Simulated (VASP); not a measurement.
The system is MoSe.

```
CELL_PARAMETERS angstrom
0.00000 2.61016 2.61016
2.61016 0.00000 2.61016
2.61016 2.61016 0.00000
ATOMIC_POSITIONS crystal
Mo 0.00000 0.00000 0.00000
Se 0.50000 0.50000 0.50000
```

Program: VASP 6.6.1. Alike in all runs: task single point; level PBE; potentials or basis VASP PAW PBE potentials, release 64 (Mo_sv, Se); spin collinear; cell as given; k mesh 14 × 14 × 14; cutoff (eV) 520; smearing gaussian 0.1 eV.

**Question.** Order these runs on this cell by their pressure, lowest first.
A. fixed moment (μB) 1.88
B. fixed moment (μB) 2.62
C. fixed moment (μB) 3.0
D. fixed moment (μB) 1.5
E. fixed moment (μB) 2.25

**Answer.** D (4.1 GPa), A (6.0 GPa), E (8.3 GPa), B (11.0 GPa), C (14.5 GPa).

Caveats: the cell stands under pressure; the total moment is fixed, so each spin has its own Fermi level and the state may be an excited one.

Run times: 5 timed runs behind this (PBE single point; inputs of 2 atoms) took 2.1 to 4.1 min of wall time each (median 2.5 min), on one MPI rank of virtual AMD Turin. Launch command: `mpirun -np 1 vasp_std > vasp.out`. The hosts were shared with other jobs.
